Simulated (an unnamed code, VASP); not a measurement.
## One calculation of K2BRu2, two programs

```xyz
5
Lattice="4.2043 0.0000 0.0000 0.0000 4.2043 0.0000 0.0000 0.0000 5.9745" Properties=species:S:1:pos:R:3 pbc="T T T"
K     2.1022    0.0000    0.0752
K     0.0000    2.1022    0.0752
B     0.0000    0.0000    5.5380
Ru    2.1022    0.0000    2.7861
Ru    0.0000    2.1022    2.7861
```

Alike in both runs: task single point; functional PBE; k mesh 4 × 4 × 4; occupations gaussian, width 0.1 eV; no spin polarisation.

|  | VASP | unnamed code |
| --- | --- | --- |
| version | VASP 6.6.1 | unnamed code |
| potentials or method | VASP PAW PBE potentials, release 64 (K_sv, B, Ru_pv) | scalar-relativistic, plane waves, PAW |
| plane-wave cutoff (eV) | 520 | 420 |
| valence electrons in the cell | 49 | 53 |

VASP gave:

```
gap on the k mesh at the Fermi level (eV)                     : none
pressure (GPa)                                                : 5.6
traceless stress, the component that is largest in VASP (GPa) : -3.06
rms of the force components (eV/Å)                            : 1.084
```

Q: What did the unnamed code give for the same quantities?

A: gap on the k mesh at the Fermi level (eV): none; pressure (GPa): 5.2; traceless stress, the component that is largest in VASP (GPa): -2.97; rms of the force components (eV/Å): 1.070.

Atom by atom the forces differ by 0.015 eV/Å (rms over components). A gap of «none» marks a metal or a gap that the smearing closes. VASP's potentials hold 49 valence electrons a cell and the unnamed code's 53, so a difference there can come from the potentials and not from the codes.

The k mesh is coarse, so the values compare programs but aren't converged.

Time and hardware:

- unnamed code: 9.5 s of wall time on 1 thread of an Arm Neoverse N1, started by `dft run input.yaml --threads 1 --pin off --max-ram 2560MiB --backend cpu --events-out ev --progress --plain --runs-dir out`.

Each run was timed once on a host shared with other jobs, which can slow it. A time includes anything else that the run computed. The unnamed code was a development build. These times show the scale of the cost.
